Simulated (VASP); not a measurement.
# SrTiO3 (Pmmm) in VASP: further runs

The runs below take SrTiO3 through single point, with PBEsol.

Everything below comes from runs of VASP 6.6.1. Logs are shortened: lines on timing, memory, paths and dates and some standing lists are left out, and cuts for length are marked.

## (1) The cell of the first run

It takes space group Pmmm (No. 47, orthorhombic). Conventional cell: a = 3.794 Å, b = 3.891 Å, c = 3.988 Å, α = 90.00°, β = 90.00°, γ = 90.00°. Sr (site symmetry mmm) has 12 O at 2.72 to 2.79 Å and 8 Ti at 3.37 Å within 3.6 Å. Within 2.5 Å of Ti (site symmetry mmm) lie 6 O at 1.90 to 1.99 Å. O (site symmetry mmm) has 2 Ti at 1.99 Å within 2.6 Å. O (site symmetry mmm) has 2 Ti at 1.90 Å within 2.5 Å. Within 2.6 Å of O (site symmetry mmm) lie 2 Ti at 1.95 Å.

## (2) Single point, PBEsol (strain +0.0250 x Voigt [1, -1, 0, 0, 0, 0])

INCAR reads:

```
SYSTEM = SrTiO3
ALGO = Normal ; EDIFF = 1E-6
ENCUT = 520 ; GGA = PS
ISIF = 2 ; ISMEAR = 0
LASPH = .TRUE. ; LCHARG = .FALSE.
LREAL = .FALSE. ; LWAVE = .FALSE.
NBANDS = 28 ; NELM = 60
PREC = Accurate ; SIGMA = 0.05
```

KPOINTS reads:

```
k-points
0
G
  8 8 8
  0 0 0
```

POSCAR reads:

```
SrTiO3
1.0
    3.9883981389      0.0000000000      0.0000000000
    0.0000000000      3.7938421321      0.0000000000
    0.0000000000      0.0000000000      3.8911201355
Sr Ti O
1 1 3
Direct
    0.0000000000      0.0000000000      0.0000000000
    0.5000000000      0.5000000000      0.5000000000
    0.0000000000      0.5000000000      0.5000000000
    0.5000000000      0.0000000000      0.5000000000
    0.5000000000      0.5000000000      0.0000000000
```

Potentials or basis: VASP PAW PBE potentials, release 64 (Sr_sv, Ti_sv, O).

Started as:

```bash
$ cat potpaw_PBE.64/Sr_sv/POTCAR potpaw_PBE.64/Ti_sv/POTCAR potpaw_PBE.64/O/POTCAR > POTCAR
$ mpirun -np 1 vasp_std > vasp.out
```

OUTCAR:

```text
SYSTEM = SrTiO3
   EDIFF = 1E-6
   ENCUT = 520
   GGA = PS
   ISIF = 2
   ISMEAR = 0
   LASPH = .TRUE.
   LREAL = .FALSE.
   NELM = 60
   PREC = Accurate

 ion  position               nearest neighbor table
   1  0.000  0.000  0.000-   3 2.72   3 2.72   3 2.72   3 2.72   5 2.75   5 2.75   5 2.75   5 2.75
                             4 2.79   4 2.79   4 2.79   4 2.79   2 3.37   2 3.37   2 3.37   2 3.37
   2  0.500  0.500  0.500-   4 1.90   4 1.90   5 1.95   5 1.95   3 1.99   3 1.99   1 3.37   1 3.37
                             1 3.37   1 3.37   1 3.37   1 3.37   1 3.37   1 3.37
   3  0.000  0.500  0.500-   2 1.99   2 1.99   1 2.72   1 2.72   1 2.72   1 2.72
   4  0.500  0.000  0.500-   2 1.90   2 1.90   1 2.79   1 2.79   1 2.79   1 2.79
   5  0.500  0.500  0.000-   2 1.95   2 1.95   1 2.75   1 2.75   1 2.75   1 2.75

  LATTYP: Found a simple orthorhombic cell.
 ALAT       =     3.7938421321
 B/A-ratio  =     1.0256410256
 C/A-ratio  =     1.0512820513

  Lattice vectors:

 A1 = (   0.0000000000,   3.7938421321,   0.0000000000)
 A2 = (   0.0000000000,   0.0000000000,   3.8911201355)
 A3 = (   3.9883981389,   0.0000000000,   0.0000000000)

Analysis of symmetry for initial positions (statically):
=====================================================================
 Subroutine PRICEL returns:
 Original cell was already a primitive cell.

 Routine SETGRP: Setting up the symmetry group for a
 simple orthorhombic supercell.

 Subroutine GETGRP returns: Found  8 space group operations
 (whereof  8 operations were pure point group operations)
 out of a pool of  8 trial point group operations.

The static configuration has the point symmetry D_2h.

Analysis of symmetry for dynamics (positions and initial velocities):
=====================================================================
 Subroutine PRICEL returns:
 Original cell was already a primitive cell.

 Routine SETGRP: Setting up the symmetry group for a
 simple orthorhombic supercell.

 Subroutine GETGRP returns: Found  8 space group operations
 (whereof  8 operations were pure point group operations)
 out of a pool of  8 trial point group operations.

The dynamic configuration has the point symmetry D_2h.

 Subroutine INISYM returns: Found  8 space group operations
 (whereof  8 operations are pure point group operations),
 and found     1 'primitive' translations

----------------------------------------------------------------------------------------

                                     Primitive cell

  volume of cell :      58.8779

  direct lattice vectors                    reciprocal lattice vectors
     3.988398139  0.000000000  0.000000000     0.250727226  0.000000000  0.000000000
     0.000000000  3.793842132  0.000000000     0.000000000  0.263585032  0.000000000
     0.000000000  0.000000000  3.891120136     0.000000000  0.000000000  0.256995406

  length of vectors
     3.988398139  3.793842132  3.891120136     0.250727226  0.263585032  0.256995406

  position of ions in fractional coordinates (direct lattice)
     0.000000000  0.000000000  0.000000000
     0.500000000  0.500000000  0.500000000
     0.000000000  0.500000000  0.500000000
     0.500000000  0.000000000  0.500000000
     0.500000000  0.500000000  0.000000000

  ion indices of the primitive-cell ions
   primitive index   ion index
                 1           1
                 2           2
                 3           3
                 4           4
                 5           5

----------------------------------------------------------------------------------------

 KPOINTS: k-points

Automatic generation of k-mesh.
 Grid dimensions read from file:
 generate k-points for:    8    8    8

 Generating k-lattice:

  Cartesian coordinates                     Fractional coordinates (reciprocal lattice)
     0.031340903  0.000000000  0.000000000     0.125000000  0.000000000  0.000000000
     0.000000000  0.032948129  0.000000000     0.000000000  0.125000000  0.000000000
     0.000000000  0.000000000  0.032124426     0.000000000  0.000000000  0.125000000

  Length of vectors
     0.031340903  0.032948129  0.032124426

  Shift w.r.t. Gamma in fractional coordinates (k-lattice)
     0.000000000  0.000000000  0.000000000

 Subroutine IBZKPT returns following result:
 ===========================================

 Found    125 irreducible k-points:

 Following reciprocal coordinates:
            Coordinates               Weight
  0.000000  0.000000  0.000000      1.000000
  0.125000  0.000000  0.000000      2.000000
  0.250000  0.000000  0.000000      2.000000
  0.375000  0.000000  0.000000      2.000000
  0.500000  0.000000  0.000000      1.000000
  0.000000  0.125000  0.000000      2.000000
[... 16 lines left out ...]
  0.250000  0.500000  0.000000      2.000000
  0.375000  0.500000  0.000000      2.000000
 [... further k-points ...]
   k-points           NKPTS =    125   k-points in BZ     NKDIM =    125   number of bands    NBANDS=     28
   number of dos      NEDOS =    301   number of ions     NIONS =      5
   total plane-waves  NPLWV =  25200
   dimension x,y,z NGX =    30 NGY =   28 NGZ =   30
   dimension x,y,z NGXF=    60 NGYF=   56 NGZF=   60
   ions per type =               1   1   3
   NGX,Y,Z   is equivalent  to a cutoff of  12.50, 12.27, 12.82 a.u.
   NGXF,Y,Z  is equivalent  to a cutoff of  25.01, 24.54, 25.63 a.u.
 SYSTEM =  SrTiO3
   PREC   = accura    normal or accurate (medium, high low for compatibility)
   ISTART =      0    job   : 0-new  1-cont  2-samecut
   ICHARG =      2    charge: 1-file 2-atom 10-const
   ISPIN  =      1    spin polarized calculation?
   LNONCOLLINEAR =      F non collinear calculations
   LSORBIT =      F    spin-orbit coupling
   LASPH  =      T    aspherical Exc in radial PAW
   ENCUT  =  520.0 eV  38.22 Ry    6.18 a.u.   7.42  7.05  7.23*2*pi/ulx,y,z
   NELM   =     60;   NELMIN=  2; NELMDL= -5     # of ELM steps
   EDIFF  = 0.1E-05   stopping-criterion for ELM
   LREAL  =      F    real-space projection
   EDIFFG = 0.1E-04   stopping-criterion for IOM
   NSW    =      0    number of steps for IOM
   IBRION =     -1    ionic relax: 0-MD 1-quasi-New 2-CG
   NFREE  =      0    steps in history (QN), initial steepest desc. (CG)
   ISIF   =      2    stress and relaxation
   ISYM   =      2    0-nonsym 1-usesym 2-fastsym
   POTIM  = 0.5000    time-step for ionic-motion
   TEBEG  =    0.0;   TEEND  =   0.0 temperature during run
   PSTRESS=    0.0 pullay stress
   NELECT =      40.0000    total number of electrons
   NUPDOWN=      -1.0000    fix difference up-down
   EMIN   =  10.00;   EMAX   =-10.00  energy-range for DOS
   EFERMI =   0.00;   METHOD = LEGACY
   ISMEAR =     0;   SIGMA  =   0.05  broadening in eV -4-tet -1-fermi 0-gaus
   EFERMI_NEDOS =   21; number of points for ismear=-14 and -15
   IALGO  =     38    algorithm
   IMIX   =      4    mixing-type and parameters
     AMIX     =   0.40;   BMIX     =  1.00
     AMIX_MAG =   1.60;   BMIX_MAG =  1.00
  volume/ion in A,a.u.               =      11.78        79.47
  Fermi-wavevector in a.u.,A,eV,Ry     =   1.439165  2.719628 28.180345  2.071197
  Thomas-Fermi vector in A             =   2.558051
   LORBIT       =      0    0 simple, 1 ext, 2 COOP (PROOUT), +10 PAW based schemes
   GGA     = PS    functional components
   LHFCALC =     F    Hartree Fock is set to
   AEXX    =    0.0000 exact exchange contribution
   IVDW    =     0    specifies the selected vdW correction
   LEPSILON=     F    determine dielectric tensor
   LRPA    =     F    only Hartree local field effects (RPA)
 non-spin polarized calculation
 Gauss-broadening in eV      SIGMA  =   0.05
  energy-cutoff  :      520.00
  volume of cell :       58.88
 maximum number of plane-waves:      1604
 NGX is ok and might be reduce to    30

 number of electron      39.9999994 magnetization

 Free energy of the ion-electron system (eV)
  ---------------------------------------------------
  ext. energy  EPLUGINS =         0.00000000
  ---------------------------------------------------
  free energy    TOTEN  =       -41.95760796 eV

  energy without entropy =      -41.95760796  energy(sigma->0) =      -41.95760796

 E-fermi :   4.5647     XC(G=0): -11.5990

 val. band max:        4.1765641800   @ k =   0.5000   0.5000   0.5000
 cond. band min:       5.8977146942   @ k =   0.0000   0.0000   0.0000
 fundamental gap:      1.7211505142
 Fermi energy:         4.5647028128

 k-point     1 :       0.0000    0.0000    0.0000
  band No.  band energies     occupation
      1     -52.0284      2.00000
      2     -28.4916      2.00000
      3     -28.4294      2.00000
      4     -28.3965      2.00000
      5     -28.3780      2.00000
      6     -13.3161      2.00000
[... 20 lines left out ...]
     27       9.6100      0.00000
     28      10.2809      0.00000

 k-point     2 :       0.1250    0.0000    0.0000
  band No.  band energies     occupation
      1     -52.0282      2.00000
      2     -28.5074      2.00000
      3     -28.4291      2.00000
      4     -28.3962      2.00000
      5     -28.3675      2.00000
      6     -13.3446      2.00000
[... 20 lines left out ...]
     27       9.8384      0.00000
     28      10.6193      0.00000

 k-point     3 :       0.2500    0.0000    0.0000
  band No.  band energies     occupation
      1     -52.0278      2.00000
      2     -28.5393      2.00000
      3     -28.4283      2.00000
      4     -28.3953      2.00000
      5     -28.3480      2.00000
      6     -13.4378      2.00000
[... 20 lines left out ...]
     27      10.4306      0.00000
     28      11.5818      0.00000

 k-point     4 :       0.3750    0.0000    0.0000
  band No.  band energies     occupation
      1     -52.0274      2.00000
      2     -28.5670      2.00000
      3     -28.4275      2.00000
      4     -28.3945      2.00000
      5     -28.3327      2.00000
      6     -13.5487      2.00000
[... 20 lines left out ...]
     27      11.0925      0.00000
     28      12.2931      0.00000

 k-point     5 :       0.5000    0.0000    0.0000
  band No.  band energies     occupation
      1     -52.0272      2.00000
      2     -28.5778      2.00000
      3     -28.4271      2.00000
      4     -28.3942      2.00000
      5     -28.3270      2.00000
      6     -13.5967      2.00000
[... 20 lines left out ...]
     27      11.3914      0.00000
     28      12.2398      0.00000

 k-point     6 :       0.0000    0.1250    0.0000
  band No.  band energies     occupation
      1     -52.0280      2.00000
      2     -28.5169      2.00000
      3     -28.4148      2.00000
      4     -28.3959      2.00000
      5     -28.3773      2.00000
      6     -13.2851      2.00000
[... 463 lines left out ...]
      5     -28.3696      2.00000
      6     -13.4526      2.00000
[... 20 lines left out ...]
     27      11.7602      0.00000
     28      12.0233      0.00000

 k-point    22 :       0.1250    0.5000    0.0000
  band No.  band energies     occupation
      1     -52.0257      2.00000
      2     -28.6125      2.00000
      3     -28.3917      2.00000
      4     -28.3819      2.00000
      5     -28.3768      2.00000
      6     -13.3726      2.00000
[... 20 lines left out ...]
     27      11.9572      0.00000
     28      12.2257      0.00000

 k-point    23 :       0.2500    0.5000    0.0000
  band No.  band energies     occupation
      1     -52.0253      2.00000
      2     -28.5865      2.00000
      3     -28.4023      2.00000
      4     -28.3971      2.00000
      5     -28.3909      2.00000
      6     -13.1534      2.00000
[... 20 lines left out ...]
     27      12.6039      0.00000
     28      12.6386      0.00000

 k-point    24 :       0.3750    0.5000    0.0000
  band No.  band energies     occupation
      1     -52.0249      2.00000
      2     -28.5526      2.00000
      3     -28.4254      2.00000
      4     -28.4225      2.00000
      5     -28.3902      2.00000
      6     -12.8525      2.00000
[... 20 lines left out ...]
     27      12.5006      0.00000
     28      13.2927      0.00000

 [... further k-points ...]
[... 5 lines left out ...]
  --------------------------------------------------------------------------------------
  -------------------------------------------------------------------------------------
  Total       -1.7352940      2.9169374      0.3089300      0.0000000     -0.0000000      0.0000000
  in kB      -47.2205712     79.3752843      8.4065594      0.0000000     -0.0000000      0.0000000
  external PRESSURE =      13.5204241 kB  Pullay stress =       0.0000000 kB

 VOLUME and BASIS-vectors are now :
 -----------------------------------------------------------------------------
  energy-cutoff  :      520.00
  volume of cell :       58.88
      direct lattice vectors                 reciprocal lattice vectors
     3.988398139  0.000000000  0.000000000     0.250727226  0.000000000  0.000000000
     0.000000000  3.793842132  0.000000000     0.000000000  0.263585032  0.000000000
     0.000000000  0.000000000  3.891120136     0.000000000  0.000000000  0.256995406

 POSITION                                       TOTAL-FORCE (eV/Angst)
 -----------------------------------------------------------------------------------
      0.00000      0.00000      0.00000         0.000000      0.000000      0.000000
      1.99420      1.89692      1.94556         0.000000      0.000000      0.000000
      0.00000      1.89692      1.94556         0.000000      0.000000      0.000000
      1.99420      0.00000      1.94556         0.000000      0.000000      0.000000
      1.99420      1.89692      0.00000         0.000000      0.000000      0.000000
 -----------------------------------------------------------------------------------
    total drift:                                0.000000      0.000000     -0.000000

  FREE ENERGIE OF THE ION-ELECTRON SYSTEM (eV)
  ---------------------------------------------------
  free  energy   TOTEN  =       -41.9576079556 eV

  energy  without entropy=      -41.9576079556  energy(sigma->0) =      -41.95760796
```

Wall time 84 s (1 thread of Intel Xeon 6975P-C (Granite Rapids), shared host); peak memory 0.32 GiB.

Results:

- Free energy: -41.9576 eV
- Pressure: 1.4 GPa
- Band gap on the k mesh: 1.72 eV (least direct gap 2.10 eV)

Levels at points of the mesh, in eV from the valence-band top:
```
           k point  band 17  band 18  band 19  band 20  band 21  band 22  band 23  band 24
(0.00, 0.00, 0.00)    -1.17    -0.44    -0.41    -0.38     1.72     1.77     1.81     4.17
(0.50, 0.00, 0.00)    -2.19    -2.11    -0.75    -0.75     1.96     3.55     3.56     4.53
(0.00, 0.50, 0.00)    -2.55    -2.14    -0.84    -0.82     1.94     4.03     4.04     4.22
(0.50, 0.50, 0.00)    -1.79    -1.66    -1.66    -0.20     3.56     4.04     4.29     5.34
(0.00, 0.00, 0.50)    -2.42    -2.13    -0.80    -0.78     1.95     3.77     3.79     4.34
(0.50, 0.00, 0.50)    -1.82    -1.81    -1.74    -0.25     3.56     3.79     4.11     5.64
(0.00, 0.50, 0.50)    -1.82    -1.53    -1.52    -0.08     3.79     4.04     4.41     5.09
(0.50, 0.50, 0.50)    -3.66    -0.12    -0.07     0.00     4.36     4.52     4.64     6.71
```

Caveat: the cell differs from its parent crystal (strain +0.0250 x Voigt [1, -1, 0, 0, 0, 0]); the stress differs along the axes, from -5 to 8 GPa; the PAW data sets were made with another functional, which shifts forces and pressure a little.

## (3) Single point, PBEsol (strain +0.0125 x Voigt [1, -1, 0, 0, 0, 0])

INCAR reads:

```
SYSTEM = SrTiO3
PREC = Accurate
ENCUT = 520
EDIFF = 1E-6
ISMEAR = 0
SIGMA = 0.05
LREAL = .False.
LASPH = .True.
NELM = 80
ALGO = Normal
ISIF = 2
LWAVE = .False.
LCHARG = .False.
GGA = PS
NBANDS = 28
```

KPOINTS reads:

```
regular mesh
0
Gamma
  8 8 8
  0 0 0
```

POSCAR: that of step 2 with these lines changed.

```diff
@@ -2,4 +2,4 @@
 1.0
-    3.9883981389      0.0000000000      0.0000000000
-    0.0000000000      3.7938421321      0.0000000000
+    3.9397591372      0.0000000000      0.0000000000
+    0.0000000000      3.8424811338      0.0000000000
     0.0000000000      0.0000000000      3.8911201355
```

Potentials or basis: VASP PAW PBE potentials, release 64 (Sr_sv, Ti_sv, O).

Started as:

```bash
$ cat potpaw_PBE.64/Sr_sv/POTCAR potpaw_PBE.64/Ti_sv/POTCAR potpaw_PBE.64/O/POTCAR > POTCAR
$ mpirun -np 1 vasp_std > vasp.out
```

It took 94 s on 1 thread of Intel Xeon 6975P-C (Granite Rapids), shared host; peak memory 0.32 GiB.

It converged, with:

| Property | Result |
| --- | --- |
| Free energy | -42.0013 eV |
| Pressure | 0.8 GPa |
| Band gap on the k mesh | 1.77 eV (least direct gap 2.14 eV) |

Stress tensor (GPa, compression positive):
```
-2.22  0.00  0.00
 0.00  4.05  0.00
 0.00  0.00  0.72
```

Levels at points of the mesh, in eV from the valence-band top:
```tsv
k point	band 16	band 17	band 18	band 19	band 20	band 21	band 22	band 23	band 24	band 25
(0.00, 0.00, 0.00)	-1.23	-1.19	-0.40	-0.38	-0.37	1.77	1.79	1.81	4.29	4.46
(0.50, 0.00, 0.00)	-2.33	-2.30	-2.09	-0.75	-0.75	1.98	3.69	3.69	4.48	6.56
(0.00, 0.50, 0.00)	-2.57	-2.55	-2.10	-0.79	-0.78	1.97	3.93	3.93	4.32	6.70
(0.50, 0.50, 0.00)	-2.90	-1.77	-1.63	-1.63	-0.14	3.70	3.94	4.28	5.38	7.85
(0.00, 0.00, 0.50)	-2.47	-2.42	-2.10	-0.77	-0.76	1.97	3.80	3.81	4.39	6.64
(0.50, 0.00, 0.50)	-2.85	-1.74	-1.71	-1.71	-0.17	3.70	3.81	4.20	5.52	7.82
(0.00, 0.50, 0.50)	-3.03	-1.78	-1.56	-1.56	-0.09	3.81	3.93	4.34	5.24	7.92
(0.50, 0.50, 0.50)	-3.85	-3.74	-0.06	-0.03	0.00	4.44	4.52	4.58	6.81	6.87
```

Caveat: the cell differs from its parent crystal (strain +0.0125 x Voigt [1, -1, 0, 0, 0, 0]); the stress differs along the axes, from -2 to 4 GPa; the PAW data sets were made with another functional, which shifts forces and pressure a little. A k mesh can miss the band edges.
